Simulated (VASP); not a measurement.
# Si3Ge (Pmm2) in VASP: single point with r2SCAN

Aim: the single point of Si3Ge with r2SCAN.

All numbers are computed with VASP 6.6.1; they aren't measurements. Logs are shortened: lines on timing, memory, paths and dates and some standing lists are left out, and cuts for length are marked.

## 1. The cell of the first run

The structure is orthorhombic, space group Pmm2 (No. 25). Conventional cell: a = 3.768 Å, b = 3.888 Å, c = 5.484 Å, α = 90.00°, β = 90.00°, γ = 90.00°. Within 3.1 Å of Si (site symmetry mm2) lie 2 Si at 2.35 Å and 2 Ge at 2.36 Å. Within 3.1 Å of Si (site symmetry mm2) lie 4 Si at 2.33 to 2.35 Å. Si (site symmetry mm2) has 2 Si at 2.33 Å and 2 Ge at 2.38 Å within 3.1 Å. Ge (site symmetry mm2) has 4 Si at 2.36 to 2.38 Å within 3.1 Å.

## 2. Single point, r2SCAN (uniaxial x strain -3.1%)

Input file POSCAR:

```
Si3Ge
1.0
    3.7679544322      0.0000000000      0.0000000000
    0.0000000000      3.8880966177      0.0000000000
    0.0000000000      0.0000000000      5.4836775972
Si Ge
3 1
Direct
    0.5000000000      0.0000000000      0.7568927688
    0.5000000000      0.5000000000     -0.0020251618
    0.0000000000      0.5000000000      0.2473100897
    0.0000000000      0.0000000000      0.4978223033
```

Input file INCAR.step1:

```
SYSTEM = Si3Ge
PREC = Accurate ; ENCUT = 520
ISMEAR = -1 ; SIGMA = 0.02
LREAL = .FALSE. ; LASPH = .TRUE.
NELM = 100 ; NBANDS = 21
GGA = PE ; ALGO = Normal
EDIFF = 1E-4 ; LWAVE = .TRUE.
LCHARG = .FALSE.
```

Input file INCAR.step2:

```
SYSTEM = Si3Ge
PREC = Accurate ; ENCUT = 520
EDIFF = 1E-6 ; ISMEAR = -1
SIGMA = 0.02 ; LREAL = .FALSE.
LASPH = .TRUE. ; NELM = 100
ALGO = Normal ; ISIF = 2
LWAVE = .FALSE. ; LCHARG = .FALSE.
METAGGA = R2SCAN ; LMIXTAU = .TRUE.
NBANDS = 21 ; ISTART = 1
```

Input file KPOINTS:

```
Automatic mesh
0
G
  6 6 6
  0 0 0
```

Potentials or basis: VASP PAW PBE potentials, release 64 (Si, Ge_d).

Run with:

```bash
$ cat potpaw_PBE.64/Si/POTCAR potpaw_PBE.64/Ge_d/POTCAR > POTCAR
$ cp INCAR.step1 INCAR
$ mpirun -np 1 vasp_std > vasp.out
$ cp INCAR.step2 INCAR
$ mpirun -np 1 vasp_std > vasp.out
```

OUTCAR:

```text
SYSTEM = Si3Ge
   PREC = Accurate
   ENCUT = 520
   EDIFF = 1E-6
   ISMEAR = -1
   LREAL = .FALSE.
   LASPH = .TRUE.
   NELM = 100
   ISIF = 2
   METAGGA = R2SCAN
   ISTART = 1

 ion  position               nearest neighbor table
   1  0.500  0.000  0.757-   2 2.35   2 2.35   4 2.36   4 2.36
   2  0.500  0.500  0.998-   3 2.33   3 2.33   1 2.35   1 2.35
   3  0.000  0.500  0.247-   2 2.33   2 2.33   4 2.38   4 2.38
   4  0.000  0.000  0.498-   1 2.36   1 2.36   3 2.38   3 2.38

  LATTYP: Found a simple orthorhombic cell.
 ALAT       =     3.7679544322
 B/A-ratio  =     1.0318852544
 C/A-ratio  =     1.4553460494

  Lattice vectors:

 A1 = (   3.7679544322,   0.0000000000,   0.0000000000)
 A2 = (   0.0000000000,   3.8880966177,   0.0000000000)
 A3 = (   0.0000000000,   0.0000000000,   5.4836775972)

Analysis of symmetry for initial positions (statically):
=====================================================================
 Subroutine PRICEL returns:
 Original cell was already a primitive cell.

 Routine SETGRP: Setting up the symmetry group for a
 simple orthorhombic supercell.

 Subroutine GETGRP returns: Found  4 space group operations
 (whereof  4 operations were pure point group operations)
 out of a pool of  8 trial point group operations.

The static configuration has the point symmetry C_2v.

Analysis of symmetry for dynamics (positions and initial velocities):
=====================================================================
 Subroutine PRICEL returns:
 Original cell was already a primitive cell.

 Routine SETGRP: Setting up the symmetry group for a
 simple orthorhombic supercell.

 Subroutine GETGRP returns: Found  4 space group operations
 (whereof  4 operations were pure point group operations)
 out of a pool of  8 trial point group operations.

The dynamic configuration has the point symmetry C_2v.

 Subroutine INISYM returns: Found  4 space group operations
 (whereof  4 operations are pure point group operations),
 and found     1 'primitive' translations

----------------------------------------------------------------------------------------

                                     Primitive cell

  volume of cell :      80.3368

  direct lattice vectors                    reciprocal lattice vectors
     3.767954432  0.000000000  0.000000000     0.265395991  0.000000000  0.000000000
     0.000000000  3.888096618  0.000000000     0.000000000  0.257195255  0.000000000
     0.000000000  0.000000000  5.483677597     0.000000000  0.000000000  0.182359371

  length of vectors
     3.767954432  3.888096618  5.483677597     0.265395991  0.257195255  0.182359371

  position of ions in fractional coordinates (direct lattice)
     0.500000000  0.000000000  0.756892769
     0.500000000  0.500000000  0.997974838
     0.000000000  0.500000000  0.247310090
     0.000000000  0.000000000  0.497822303

  ion indices of the primitive-cell ions
   primitive index   ion index
                 1           1
                 2           2
                 3           3
                 4           4

----------------------------------------------------------------------------------------

 KPOINTS: Automatic mesh

Automatic generation of k-mesh.
 Grid dimensions read from file:
 generate k-points for:    6    6    6

 Generating k-lattice:

  Cartesian coordinates                     Fractional coordinates (reciprocal lattice)
     0.044232665  0.000000000  0.000000000     0.166666667  0.000000000  0.000000000
     0.000000000  0.042865876  0.000000000     0.000000000  0.166666667  0.000000000
     0.000000000  0.000000000  0.030393229     0.000000000  0.000000000  0.166666667

  Length of vectors
     0.044232665  0.042865876  0.030393229

  Shift w.r.t. Gamma in fractional coordinates (k-lattice)
     0.000000000  0.000000000  0.000000000

 Subroutine IBZKPT returns following result:
 ===========================================

 Found     64 irreducible k-points:

 Following reciprocal coordinates:
            Coordinates               Weight
  0.000000  0.000000  0.000000      1.000000
  0.166667  0.000000  0.000000      2.000000
  0.333333  0.000000  0.000000      2.000000
  0.500000  0.000000  0.000000      1.000000
  0.000000  0.166667  0.000000      2.000000
  0.166667  0.166667  0.000000      4.000000
[... 16 lines left out ...]
  0.333333  0.166667  0.166667      8.000000
  0.500000  0.166667  0.166667      4.000000
 [... further k-points ...]
   k-points           NKPTS =     64   k-points in BZ     NKDIM =     64   number of bands    NBANDS=     21
   number of dos      NEDOS =    301   number of ions     NIONS =      4
   total plane-waves  NPLWV =  35280
   dimension x,y,z NGX =    28 NGY =   30 NGZ =   42
   dimension x,y,z NGXF=    56 NGYF=   60 NGZF=   84
   ions per type =               3   1
   NGX,Y,Z   is equivalent  to a cutoff of  12.35, 12.83, 12.73 a.u.
   NGXF,Y,Z  is equivalent  to a cutoff of  24.71, 25.65, 25.47 a.u.
 SYSTEM =  Si3Ge
   PREC   = accura    normal or accurate (medium, high low for compatibility)
   ISTART =      1    job   : 0-new  1-cont  2-samecut
   ICHARG =      0    charge: 1-file 2-atom 10-const
   ISPIN  =      1    spin polarized calculation?
   LNONCOLLINEAR =      F non collinear calculations
   LSORBIT =      F    spin-orbit coupling
   LASPH  =      T    aspherical Exc in radial PAW
   ENCUT  =  520.0 eV  38.22 Ry    6.18 a.u.   7.01  7.23 10.20*2*pi/ulx,y,z
   NELM   =    100;   NELMIN=  2; NELMDL=  0     # of ELM steps
   EDIFF  = 0.1E-05   stopping-criterion for ELM
   LREAL  =      F    real-space projection
   EDIFFG = 0.1E-04   stopping-criterion for IOM
   NSW    =      0    number of steps for IOM
   IBRION =     -1    ionic relax: 0-MD 1-quasi-New 2-CG
   NFREE  =      0    steps in history (QN), initial steepest desc. (CG)
   ISIF   =      2    stress and relaxation
   ISYM   =      2    0-nonsym 1-usesym 2-fastsym
   POTIM  = 0.5000    time-step for ionic-motion
   TEBEG  =    0.0;   TEEND  =   0.0 temperature during run
   PSTRESS=    0.0 pullay stress
   NELECT =      26.0000    total number of electrons
   NUPDOWN=      -1.0000    fix difference up-down
   EMIN   =  10.00;   EMAX   =-10.00  energy-range for DOS
   EFERMI =   0.00;   METHOD = LEGACY
   ISMEAR =    -1;   SIGMA  =   0.02  broadening in eV -4-tet -1-fermi 0-gaus
   EFERMI_NEDOS =   21; number of points for ismear=-14 and -15
   IALGO  =     38    algorithm
   IMIX   =      4    mixing-type and parameters
     AMIX     =   0.40;   BMIX     =  1.00
     AMIX_MAG =   1.60;   BMIX_MAG =  1.00
  volume/ion in A,a.u.               =      20.08       135.53
  Fermi-wavevector in a.u.,A,eV,Ry     =   1.123986  2.124026 17.188860  1.263346
  Thomas-Fermi vector in A             =   2.260656
   LORBIT       =      0    0 simple, 1 ext, 2 COOP (PROOUT), +10 PAW based schemes
   METAGGA = R2SCAN    functional components
   LHFCALC =     F    Hartree Fock is set to
   AEXX    =    0.0000 exact exchange contribution
   IVDW    =     0    specifies the selected vdW correction
   LEPSILON=     F    determine dielectric tensor
   LRPA    =     F    only Hartree local field effects (RPA)
 non-spin polarized calculation
  energy-cutoff  :      520.00
  volume of cell :       80.34
 maximum number of plane-waves:      2186
   NGX = 15   NGY = 15   NGZ = 21

 number of electron      26.0000006 magnetization

 Free energy of the ion-electron system (eV)
  ---------------------------------------------------
  ext. energy  EPLUGINS =         0.00000000
  ---------------------------------------------------
  free energy    TOTEN  =       -40.09953075 eV

  energy without entropy =      -40.09952589  energy(sigma->0) =      -40.09952832

 E-fermi :   6.1225     XC(G=0): -10.2481

 val. band max:        5.9959956829   @ k =   0.0000   0.0000   0.0000
 cond. band min:       6.2489587065   @ k =   0.5000   0.5000   0.0000
 fundamental gap:      0.2529630237
 Fermi energy:         6.1224912766

 k-point     1 :       0.0000    0.0000    0.0000
  band No.  band energies     occupation
      1     -19.1159      2.00000
      2     -19.1044      2.00000
      3     -19.1039      2.00000
      4     -19.0766      2.00000
      5     -19.0697      2.00000
      6      -7.1813      2.00000
[... 13 lines left out ...]
     20      14.1751      0.00000
     21      14.2260      0.00000

 k-point     2 :       0.1667    0.0000    0.0000
  band No.  band energies     occupation
      1     -19.1134      2.00000
      2     -19.1051      2.00000
      3     -19.1043      2.00000
      4     -19.0753      2.00000
      5     -19.0706      2.00000
      6      -6.9147      2.00000
[... 13 lines left out ...]
     20      13.2042      0.00000
     21      14.1507      0.00000

 k-point     3 :       0.3333    0.0000    0.0000
  band No.  band energies     occupation
      1     -19.1099      2.00000
      2     -19.1067      2.00000
      3     -19.1041      2.00000
      4     -19.0725      2.00000
      5     -19.0722      2.00000
      6      -6.1388      2.00000
[... 13 lines left out ...]
     20      12.6165      0.00000
     21      13.0021      0.00000

 k-point     4 :       0.5000    0.0000    0.0000
  band No.  band energies     occupation
      1     -19.1102      2.00000
      2     -19.1058      2.00000
      3     -19.1040      2.00000
      4     -19.0734      2.00000
      5     -19.0705      2.00000
      6      -5.1303      2.00000
[... 13 lines left out ...]
     20      11.9572      0.00000
     21      12.2434      0.00000

 k-point     5 :       0.0000    0.1667    0.0000
  band No.  band energies     occupation
      1     -19.1136      2.00000
      2     -19.1053      2.00000
      3     -19.1038      2.00000
      4     -19.0760      2.00000
      5     -19.0703      2.00000
      6      -6.9341      2.00000
[... 13 lines left out ...]
     20      13.3962      0.00000
     21      14.0683      0.00000
[... 382 lines left out ...]
     20      13.4905      0.00000
     21      13.5154      0.00000

 k-point    22 :       0.1667    0.1667    0.1667
  band No.  band energies     occupation
      1     -19.1113      2.00000
      2     -19.1054      2.00000
      3     -19.1046      2.00000
      4     -19.0747      2.00000
      5     -19.0713      2.00000
      6      -6.5470      2.00000
[... 13 lines left out ...]
     20      11.7232      0.00000
     21      13.2766      0.00000

 k-point    23 :       0.3333    0.1667    0.1667
  band No.  band energies     occupation
      1     -19.1093      2.00000
      2     -19.1062      2.00000
      3     -19.1035      2.00000
      4     -19.0733      2.00000
      5     -19.0719      2.00000
      6      -5.7810      2.00000
[... 13 lines left out ...]
     20      12.4848      0.00000
     21      13.2591      0.00000

 k-point    24 :       0.5000    0.1667    0.1667
  band No.  band energies     occupation
      1     -19.1101      2.00000
      2     -19.1058      2.00000
      3     -19.1022      2.00000
      4     -19.0742      2.00000
      5     -19.0702      2.00000
      6      -4.8214      2.00000
[... 13 lines left out ...]
     20      12.1352      0.00000
     21      12.2330      0.00000

 [... further k-points ...]
[... 5 lines left out ...]
  --------------------------------------------------------------------------------------
  -------------------------------------------------------------------------------------
  Total        3.0848494      0.4194455      0.8897860      0.0000000      0.0000000      0.0000000
  in kB       61.5219302      8.3651067     17.7452269      0.0000000      0.0000000      0.0000000
  external PRESSURE =      29.2107546 kB  Pullay stress =       0.0000000 kB

 VOLUME and BASIS-vectors are now :
 -----------------------------------------------------------------------------
  energy-cutoff  :      520.00
  volume of cell :       80.34
      direct lattice vectors                 reciprocal lattice vectors
     3.767954432  0.000000000  0.000000000     0.265395991  0.000000000  0.000000000
     0.000000000  3.888096618  0.000000000     0.000000000  0.257195255  0.000000000
     0.000000000  0.000000000  5.483677597     0.000000000  0.000000000  0.182359371

 POSITION                                       TOTAL-FORCE (eV/Angst)
 -----------------------------------------------------------------------------------
      1.88398      0.00000      4.15056         0.000000      0.000000      0.018134
      1.88398      1.94405      5.47257         0.000000      0.000000      0.007890
      0.00000      1.94405      1.35617         0.000000      0.000000     -0.019516
      0.00000      0.00000      2.72990         0.000000      0.000000     -0.006508
 -----------------------------------------------------------------------------------
    total drift:                               -0.000000      0.000000     -0.006146

  FREE ENERGIE OF THE ION-ELECTRON SYSTEM (eV)
  ---------------------------------------------------
  free  energy   TOTEN  =       -40.0995307510 eV

  energy  without entropy=      -40.0995258894  energy(sigma->0) =      -40.09952832
```

It took 3.9 min on 1 thread of Intel Xeon Platinum 8375C at 2.90GHz (Ice Lake), shared host; peak memory 0.25 GiB.

What came out:

```
Free energy            : -40.0995 eV
Pressure               : 2.9 GPa
Largest force          : 0.020 eV/Å
Band gap on the k mesh : 0.25 eV (least direct gap 0.49 eV)
```

Forces in eV/Å, atoms in the order of the input:
```
Si   0.000  0.000  0.018
Si   0.000  0.000  0.008
Si   0.000  0.000 -0.020
Ge   0.000  0.000 -0.007
```

Stress tensor (GPa, compression positive):
```
6.15 0.00 0.00
0.00 0.84 0.00
0.00 0.00 1.77
```

Levels at points of the mesh, in eV from the valence-band top:
```csv
k point,band 11,band 12,band 13,band 14,band 15,band 16
"(0.00, 0.00, 0.00)",-0.33,-0.33,0.00,0.49,1.02,2.34
"(0.50, 0.00, 0.00)",-4.27,-1.92,-1.66,2.18,2.55,4.72
"(0.00, 0.50, 0.00)",-4.32,-1.62,-1.34,2.54,2.99,4.93
"(0.50, 0.50, 0.00)",-3.41,-3.40,-3.36,0.25,0.72,0.73
"(0.00, 0.00, 0.50)",-2.34,-2.18,-1.91,0.94,1.28,3.21
"(0.50, 0.00, 0.50)",-1.70,-1.67,-1.50,1.00,1.50,3.17
"(0.00, 0.50, 0.50)",-1.59,-1.53,-1.18,1.30,1.86,3.17
"(0.50, 0.50, 0.50)",-4.40,-4.40,-4.31,4.17,4.36,4.43
```

Caveat: the cell differs from its parent crystal (uniaxial x strain -3.1%); the PAW data sets were made with another functional, which shifts forces and pressure a little. A k mesh can miss the band edges.
